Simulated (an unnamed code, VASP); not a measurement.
# Y: VASP beside the unnamed code

POSCAR

```
Y
1.0
    5.6851641738      0.0000000000      0.0000000000
   -2.8425820869      4.9234965992      0.0000000000
    0.0000000000      0.0000000000      3.5462886851
Y
3
Direct
    0.0000000000      0.0000000000      0.0000000000
    0.3333333333      0.6666666667      0.5000000000
    0.6666666667      0.3333333333      0.5000000000
```

The input INCAR.step1:

```
SYSTEM = Y
  PREC = Accurate
  ENCUT = 550
  ISMEAR = -1
  SIGMA = 0.1
  LREAL = .False.
  LASPH = .True.
  NELM = 120
  NBANDS = 24
  GGA = PE
  ALGO = Normal
  EDIFF = 1E-5
  LWAVE = .True.
  LCHARG = .False.
  GGA_COMPAT = .False.
```

The input INCAR.step2:

```
SYSTEM = Y
  PREC = Accurate
  ENCUT = 550
  EDIFF = 1E-6
  ISMEAR = -1
  SIGMA = 0.1
  LREAL = .False.
  LASPH = .True.
  NELM = 120
  ALGO = Normal
  ISIF = 2
  LWAVE = .False.
  LCHARG = .False.
  METAGGA = R2SCAN
  LMIXTAU = .True.
  NBANDS = 24
  ISTART = 1
  GGA_COMPAT = .False.
```

File KPOINTS:

```
Automatic mesh
0
Gamma
  7 7 10
  0 0 0
```

Input for the unnamed code:

```yaml
crystal:
  lattice:
    - [5.6851641738, 0.0, 0.0]
    - [-2.8425820869, 4.9234965992, 0.0]
    - [0.0, 0.0, 3.5462886851]
  atoms:
    - { symbol: "Y", position: [0.0, 0.0, 0.0] }
    - { symbol: "Y", position: [0.3333333333, 0.6666666667, 0.5] }
    - { symbol: "Y", position: [0.6666666667, 0.3333333333, 0.5] }
hamiltonian:
  xc: r2scan
  pseudopotentials:
    kind: paw
    paw:
      "Y": "pseudopotentials/Y.paw"
basis:
  ecutwfc: 500
  fft_grid_basis: typed
kpoints:
  mp_grid: { grid: [7, 7, 10], shift: [0, 0, 0] }
magnetization:
  spin_polarized: false
scf:
  occupations: { method: fermi_dirac, width: 0.1 }
  lower_state_search: "off"
output:
  stress: true
```

Alike in both runs: task single point; functional r2SCAN; k mesh 7 × 7 × 10; occupations fermi-dirac, width 0.1 eV; no spin polarisation.

```csv
,VASP,unnamed code
version,VASP 6.6.1,unnamed code
potentials or method,"VASP PAW PBE potentials, release 64 (Y_sv)","plane waves (500 eV) with PAW, scalar-relativistic"
plane-wave cutoff (eV),550,500
valence electrons in the cell,33,33
```

```csv
,VASP,unnamed code,unnamed code less VASP
pressure (GPa),0.1,0.0,-0.05
```

VASP's potentials were made for PBE, not for r2SCAN.

Time and hardware:

|  | VASP | unnamed code |
| --- | --- | --- |
| wall time | not given | 17 s |
| run on | 1 core | 1 thread |
| processor | virtual AMD Turin | Intel Xeon Platinum 8259CL (Skylake/Cascade Lake) |
| launch command | `mpirun -np 1 vasp_std > vasp.out` | `dft run input.yaml --threads 1 --pin off --max-ram 3584MiB --backend cpu --events-out ev --progress --plain --runs-dir out` |

Each time is that of a single run on a shared host, so it is rough. A run may also have computed things that aren't shown. The unnamed code was a development build.
